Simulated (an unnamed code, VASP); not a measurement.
One calculation of TePdS, two programs

```
Pd S Te
1.0
     3.98857    0.00000    0.00000
    -1.99428    3.45420    0.00000
     0.00000    0.00000   30.65531
Pd S Te
1 1 1
Direct
  0.33333 0.66667 0.29433
  0.66667 0.33333 0.33315
  0.66667 0.33333 0.25328
```

Alike in both runs: task single point; functional PBE; k mesh 6 × 6 × 1; no spin polarisation.

|  | VASP | unnamed code |
| --- | --- | --- |
| version | VASP 6.6.1 | unnamed code |
| potentials or method | VASP PAW PBE potentials, release 64 (Pd, S, Te) | plane waves, PAW |
| plane-wave cutoff (eV) | 520 | 420 |
| occupations | gaussian, width 0.01 eV | fixed |
| valence electrons in the cell | 22 | 40 |

```csv
,VASP,unnamed code,unnamed code less VASP
gap on the k mesh at the Fermi level (eV),0.20,0.21,+0.011
```

VASP's potentials hold 22 valence electrons a cell and the unnamed code's 40, so a difference there can come from the potentials and not from the codes.

Spin-orbit coupling is off throughout.

How long it took:

|  | VASP | unnamed code |
| --- | --- | --- |
| wall time | not given | 34 s |
| run on | 1 core | 2 threads |
| processor | Intel Xeon 8259CL | AMD EPYC 7R13 (Zen 3) |
| launch command | `mpirun -np 1 vasp_std > vasp.out` | `dft run input.yaml --threads 2 --pin off --max-ram 20275MiB --backend cpu --events-out ev --progress --plain --runs-dir out` |

Each run was timed once on a shared host, so it is rough. A run may also have computed things that aren't shown. The unnamed code was a development build.
